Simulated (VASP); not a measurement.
# CoSi (P2_13) in VASP: single point with PBE

Aim: the single point of CoSi with PBE.

All numbers are computed with VASP 6.6.1; they aren't measurements. Logs are shortened: lines on timing, memory, paths and dates and some standing lists are left out, and cuts for length are marked.

## (1) The cell of the first run

The structure is cubic, space group P2_13 (No. 198). The conventional cell has a = 4.445 Å, b = 4.445 Å, c = 4.445 Å, α = 90.00°, β = 90.00°, γ = 90.00°. Within 3.1 Å of Co (site symmetry 3) lie 7 Si at 2.32 to 2.44 Å and 6 Co at 2.73 Å. Within 3.1 Å of Si (site symmetry 3) lie 7 Co at 2.32 to 2.44 Å and 6 Si at 2.75 Å.

## (2) Single point, PBE

File INCAR:

```
SYSTEM = CoSi
PREC = Accurate
ENCUT = 600
EDIFF = 1E-6
ISMEAR = 0
SIGMA = 0.1
LREAL = .FALSE.
LASPH = .TRUE.
NELM = 120
ALGO = Normal
ISIF = 2
LWAVE = .FALSE.
LCHARG = .FALSE.
GGA = PE
NBANDS = 36
GGA_COMPAT = .FALSE.
```

File KPOINTS:

```
regular mesh
0
G
  8 8 8
  0 0 0
```

File POSCAR:

```
CoSi
1.0
    4.4450000000      0.0000000000      0.0000000000
    0.0000000000      4.4450000000      0.0000000000
    0.0000000000      0.0000000000      4.4450000000
Co Si
4 4
Direct
    0.1446161564      0.1446161564      0.1446161564
    0.3553838436      0.8553838436      0.6446161564
    0.6446161564      0.3553838436      0.8553838436
    0.8553838436      0.6446161564      0.3553838436
    0.8430317257      0.8430317257      0.8430317257
    0.6569682743      0.1569682743      0.3430317257
    0.3430317257      0.6569682743      0.1569682743
    0.1569682743      0.3430317257      0.6569682743
```

Potentials or basis: VASP PAW PBE potentials, release 64 (Co, Si).

Launch:

```console
cat potpaw_PBE.64/Co/POTCAR potpaw_PBE.64/Si/POTCAR > POTCAR
mpirun -np 1 vasp_std > vasp.out
```

OUTCAR:

```text
SYSTEM = CoSi
   PREC = Accurate
   ENCUT = 600
   EDIFF = 1E-6
   ISMEAR = 0
   LREAL = .FALSE.
   LASPH = .TRUE.
   NELM = 120
   ISIF = 2
   GGA = PE

 ion  position               nearest neighbor table
   1  0.145  0.145  0.145-   5 2.32   6 2.34   7 2.34   8 2.34   7 2.44   8 2.44   6 2.44   3 2.73
                             4 2.73   2 2.73   2 2.73   4 2.73   3 2.73
   2  0.355  0.855  0.645-   6 2.32   5 2.34   7 2.34   8 2.34   7 2.44   8 2.44   5 2.44   1 2.73
                             1 2.73   3 2.73   3 2.73   4 2.73   4 2.73
   3  0.645  0.355  0.855-   7 2.32   6 2.34   5 2.34   8 2.34   8 2.44   6 2.44   5 2.44   1 2.73
                             4 2.73   2 2.73   2 2.73   4 2.73   1 2.73
   4  0.855  0.645  0.355-   8 2.32   6 2.34   7 2.34   5 2.34   6 2.44   5 2.44   7 2.44   1 2.73
                             3 2.73   2 2.73   1 2.73   2 2.73   3 2.73
   5  0.843  0.843  0.843-   1 2.32   2 2.34   3 2.34   4 2.34   3 2.44   4 2.44   2 2.44   6 2.75
                             7 2.75   8 2.75   6 2.75   8 2.75   7 2.75
   6  0.657  0.157  0.343-   2 2.32   1 2.34   3 2.34   4 2.34   3 2.44   4 2.44   1 2.44   8 2.75
                             5 2.75   5 2.75   7 2.75   7 2.75   8 2.75
   7  0.343  0.657  0.157-   3 2.32   2 2.34   1 2.34   4 2.34   4 2.44   2 2.44   1 2.44   8 2.75
                             5 2.75   8 2.75   6 2.75   6 2.75   5 2.75
   8  0.157  0.343  0.657-   4 2.32   2 2.34   3 2.34   1 2.34   2 2.44   1 2.44   3 2.44   7 2.75
                             5 2.75   7 2.75   5 2.75   6 2.75   6 2.75

  LATTYP: Found a simple cubic cell.
 ALAT       =     4.4450000000

  Lattice vectors:

 A1 = (   4.4450000000,   0.0000000000,   0.0000000000)
 A2 = (   0.0000000000,   4.4450000000,   0.0000000000)
 A3 = (   0.0000000000,   0.0000000000,   4.4450000000)

Analysis of symmetry for initial positions (statically):
=====================================================================
 Subroutine PRICEL returns:
 Original cell was already a primitive cell.

 Routine SETGRP: Setting up the symmetry group for a
 simple cubic supercell.

 Subroutine GETGRP returns: Found 12 space group operations
 (whereof  3 operations were pure point group operations)
 out of a pool of 48 trial point group operations.

The static configuration has the point symmetry C_3 .
 The point group associated with its full space group is T   .

Analysis of symmetry for dynamics (positions and initial velocities):
=====================================================================
 Subroutine PRICEL returns:
 Original cell was already a primitive cell.

 Routine SETGRP: Setting up the symmetry group for a
 simple cubic supercell.

 Subroutine GETGRP returns: Found 12 space group operations
 (whereof  3 operations were pure point group operations)
 out of a pool of 48 trial point group operations.

The dynamic configuration has the point symmetry C_3 .
 The point group associated with its full space group is T   .

 Subroutine INISYM returns: Found 12 space group operations
 (whereof  3 operations are pure point group operations),
 and found     1 'primitive' translations

----------------------------------------------------------------------------------------

                                     Primitive cell

  volume of cell :      87.8244

  direct lattice vectors                    reciprocal lattice vectors
     4.445000000  0.000000000  0.000000000     0.224971879  0.000000000  0.000000000
     0.000000000  4.445000000  0.000000000     0.000000000  0.224971879  0.000000000
     0.000000000  0.000000000  4.445000000     0.000000000  0.000000000  0.224971879

  length of vectors
     4.445000000  4.445000000  4.445000000     0.224971879  0.224971879  0.224971879

  position of ions in fractional coordinates (direct lattice)
     0.144616156  0.144616156  0.144616156
     0.355383844  0.855383844  0.644616156
     0.644616156  0.355383844  0.855383844
     0.855383844  0.644616156  0.355383844
     0.843031726  0.843031726  0.843031726
     0.656968274  0.156968274  0.343031726
     0.343031726  0.656968274  0.156968274
     0.156968274  0.343031726  0.656968274

  ion indices of the primitive-cell ions
   primitive index   ion index
                 1           1
                 2           2
                 3           3
                 4           4
                 5           5
                 6           6
                 7           7
                 8           8

----------------------------------------------------------------------------------------

 KPOINTS: regular mesh

Automatic generation of k-mesh.
 Grid dimensions read from file:
 generate k-points for:    8    8    8

 Generating k-lattice:

  Cartesian coordinates                     Fractional coordinates (reciprocal lattice)
     0.028121485  0.000000000  0.000000000     0.125000000  0.000000000  0.000000000
     0.000000000  0.028121485  0.000000000     0.000000000  0.125000000  0.000000000
     0.000000000  0.000000000  0.028121485     0.000000000  0.000000000  0.125000000

  Length of vectors
     0.028121485  0.028121485  0.028121485

  Shift w.r.t. Gamma in fractional coordinates (k-lattice)
     0.000000000  0.000000000  0.000000000

 Subroutine IBZKPT returns following result:
 ===========================================

 Found     45 irreducible k-points:

 Following reciprocal coordinates:
            Coordinates               Weight
  0.000000  0.000000  0.000000      1.000000
  0.125000  0.000000  0.000000      6.000000
  0.250000  0.000000  0.000000      6.000000
  0.375000  0.000000  0.000000      6.000000
  0.500000  0.000000  0.000000      3.000000
  0.125000  0.125000  0.000000     12.000000
[... 16 lines left out ...]
  0.250000  0.125000  0.125000     24.000000
  0.375000  0.125000  0.125000     24.000000
 [... further k-points ...]
   k-points           NKPTS =     45   k-points in BZ     NKDIM =     45   number of bands    NBANDS=     36
   number of dos      NEDOS =    301   number of ions     NIONS =      8
   total plane-waves  NPLWV =  46656
   dimension x,y,z NGX =    36 NGY =   36 NGZ =   36
   dimension x,y,z NGXF=    72 NGYF=   72 NGZF=   72
   ions per type =               4   4
   NGX,Y,Z   is equivalent  to a cutoff of  13.46, 13.46, 13.46 a.u.
   NGXF,Y,Z  is equivalent  to a cutoff of  26.93, 26.93, 26.93 a.u.
 SYSTEM =  CoSi
   PREC   = accura    normal or accurate (medium, high low for compatibility)
   ISTART =      0    job   : 0-new  1-cont  2-samecut
   ICHARG =      2    charge: 1-file 2-atom 10-const
   ISPIN  =      1    spin polarized calculation?
   LNONCOLLINEAR =      F non collinear calculations
   LSORBIT =      F    spin-orbit coupling
   LASPH  =      T    aspherical Exc in radial PAW
   ENCUT  =  600.0 eV  44.10 Ry    6.64 a.u.   8.88  8.88  8.88*2*pi/ulx,y,z
   NELM   =    120;   NELMIN=  2; NELMDL= -5     # of ELM steps
   EDIFF  = 0.1E-05   stopping-criterion for ELM
   LREAL  =      F    real-space projection
   EDIFFG = 0.1E-04   stopping-criterion for IOM
   NSW    =      0    number of steps for IOM
   IBRION =     -1    ionic relax: 0-MD 1-quasi-New 2-CG
   NFREE  =      0    steps in history (QN), initial steepest desc. (CG)
   ISIF   =      2    stress and relaxation
   ISYM   =      2    0-nonsym 1-usesym 2-fastsym
   POTIM  = 0.5000    time-step for ionic-motion
   TEBEG  =    0.0;   TEEND  =   0.0 temperature during run
   PSTRESS=    0.0 pullay stress
   NELECT =      52.0000    total number of electrons
   NUPDOWN=      -1.0000    fix difference up-down
   EMIN   =  10.00;   EMAX   =-10.00  energy-range for DOS
   EFERMI =   0.00;   METHOD = LEGACY
   ISMEAR =     0;   SIGMA  =   0.10  broadening in eV -4-tet -1-fermi 0-gaus
   EFERMI_NEDOS =   21; number of points for ismear=-14 and -15
   IALGO  =     38    algorithm
   IMIX   =      4    mixing-type and parameters
     AMIX     =   0.40;   BMIX     =  1.00
     AMIX_MAG =   1.60;   BMIX_MAG =  1.00
  volume/ion in A,a.u.               =      10.98        74.08
  Fermi-wavevector in a.u.,A,eV,Ry     =   1.374688  2.597784 25.711847  1.889767
  Thomas-Fermi vector in A             =   2.500092
   LORBIT       =      0    0 simple, 1 ext, 2 COOP (PROOUT), +10 PAW based schemes
   GGA     = PE    functional components
   LHFCALC =     F    Hartree Fock is set to
   AEXX    =    0.0000 exact exchange contribution
   IVDW    =     0    specifies the selected vdW correction
   LEPSILON=     F    determine dielectric tensor
   LRPA    =     F    only Hartree local field effects (RPA)
 non-spin polarized calculation
 Gauss-broadening in eV      SIGMA  =   0.10
  energy-cutoff  :      600.00
  volume of cell :       87.82
 maximum number of plane-waves:      3016
   NGX = 17   NGY = 17   NGZ = 17

 number of electron      52.0000010 magnetization

 Free energy of the ion-electron system (eV)
  ---------------------------------------------------
  ext. energy  EPLUGINS =         0.00000000
  ---------------------------------------------------
  free energy    TOTEN  =       -54.74471332 eV

  energy without entropy =      -54.73766729  energy(sigma->0) =      -54.74119031

 E-fermi :  11.9758     XC(G=0): -12.8184

 val. band max:       11.9554003573   @ k =   0.5000   0.5000   0.3750
 cond. band min:      12.0917959161   @ k =   0.5000   0.3750   0.3750
 fundamental gap:      0.1363955588
 Fermi energy:        11.9758335393

 k-point     1 :       0.0000    0.0000    0.0000
  band No.  band energies     occupation
      1      -1.6302      2.00000
      2       3.8296      2.00000
      3       3.8296      2.00000
      4       3.8296      2.00000
      5       6.5296      2.00000
      6       6.5296      2.00000
[... 28 lines left out ...]
     35      15.4958      0.00000
     36      16.7974      0.00000
[... 866 lines left out ...]
      6       6.4016      2.00000
[... 28 lines left out ...]
     35      16.7637      0.00000
     36      17.5519      0.00000

 [... further k-points ...]

------------------------ aborting loop because EDIFF is reached ----------------------------------------

  FORCE on cell =-STRESS in cart. coord.  units (eV):
  Direction    XX          YY          ZZ          XY          YZ          ZX
  --------------------------------------------------------------------------------------
  -------------------------------------------------------------------------------------
  Total       -1.2044806     -1.2044806     -1.2044806      0.0000000     -0.0000000      0.0000000
  in kB      -21.9732907    -21.9732907    -21.9732907      0.0000000     -0.0000000      0.0000000
  external PRESSURE =     -21.9732907 kB  Pullay stress =       0.0000000 kB

 VOLUME and BASIS-vectors are now :
 -----------------------------------------------------------------------------
  energy-cutoff  :      600.00
  volume of cell :       87.82
      direct lattice vectors                 reciprocal lattice vectors
     4.445000000  0.000000000  0.000000000     0.224971879  0.000000000  0.000000000
     0.000000000  4.445000000  0.000000000     0.000000000  0.224971879  0.000000000
     0.000000000  0.000000000  4.445000000     0.000000000  0.000000000  0.224971879

 POSITION                                       TOTAL-FORCE (eV/Angst)
 -----------------------------------------------------------------------------------
      0.64282      0.64282      0.64282         0.001546      0.001546      0.001546
      1.57968      3.80218      2.86532        -0.001546     -0.001546      0.001546
      2.86532      1.57968      3.80218         0.001546     -0.001546     -0.001546
      3.80218      2.86532      1.57968        -0.001546      0.001546     -0.001546
      3.74728      3.74728      3.74728         0.001106      0.001106      0.001106
      2.92022      0.69772      1.52478        -0.001106     -0.001106      0.001106
      1.52478      2.92022      0.69772         0.001106     -0.001106     -0.001106
      0.69772      1.52478      2.92022        -0.001106      0.001106     -0.001106
 -----------------------------------------------------------------------------------
    total drift:                               -0.000000      0.000000      0.000000

  FREE ENERGIE OF THE ION-ELECTRON SYSTEM (eV)
  ---------------------------------------------------
  free  energy   TOTEN  =       -54.7447133210 eV

  energy  without entropy=      -54.7376672942  energy(sigma->0) =      -54.74119031
```

It took 3.3 min on 1 thread of Intel Xeon 8481C, shared host; peak memory 0.29 GiB.

What came out:

| Property | Result |
| --- | --- |
| Free energy | -54.7447 eV |
| Pressure | -2.2 GPa |
| Band gap on the k mesh | zero (bands 26 and 27 overlap by 0.21 eV) |

Forces on the atoms (eV/Å):
```
Co   0.002  0.002  0.002
Co  -0.002 -0.002  0.002
Co   0.002 -0.002 -0.002
Co  -0.002  0.002 -0.002
Si   0.001  0.001  0.001
Si  -0.001 -0.001  0.001
Si   0.001 -0.001 -0.001
Si  -0.001  0.001 -0.001
```

The gap in the log of VASP goes by the Fermi energy; the results here count the filled bands.